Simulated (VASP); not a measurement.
Here is a VASP 6.6.1 calculation.

The input INCAR:

```
SYSTEM = Rb
PREC     = Accurate       ! precision mode
ENCUT    = 520            ! plane-wave cutoff, eV
EDIFF    = 1E-6           ! SCF threshold, eV
ISMEAR   = 0              ! smearing method
SIGMA    = 0.15           ! smearing width, eV
LREAL    = .False.        ! projectors in reciprocal space
LASPH    = .True.         ! aspherical terms in the spheres
NELM     = 100            ! most SCF steps
ALGO     = Fast           ! electronic algorithm
ISIF     = 2              ! what is computed and relaxed
LWAVE    = .False.        ! write WAVECAR
LCHARG   = .False.        ! write CHGCAR
GGA      = PE             ! functional
NBANDS   = 10             ! bands
```

KPOINTS

```
regular mesh
0
Gamma
  12 12 12
  0 0 0
```

The input POSCAR:

```
Rb
1.0
   -2.9545118615      2.9545118615      2.7308451955
    2.9545118615     -2.9545118615      2.7308451955
    2.9545118615      2.9545118615     -2.7308451955
Rb
1
Direct
    0.0000000000      0.0000000000      0.0000000000
```

Potentials or basis: VASP PAW PBE potentials, release 64 (Rb_sv).

The run is started by

```sh
$ cat potpaw_PBE.64/Rb_sv/POTCAR > POTCAR
$ mpirun -np 1 vasp_std > vasp.out
```

(1) What does it give for the pressure?

(2) What does it give for the band gap on the k mesh?

Answers

(1) -0.1 GPa.

(2) zero (an odd number of electrons rules out a gap without spin polarisation).

The PBE single point behind this took 72 s of wall time on one MPI rank of Intel Xeon Platinum 8559C (Emerald Rapids). The host was shared with other jobs.
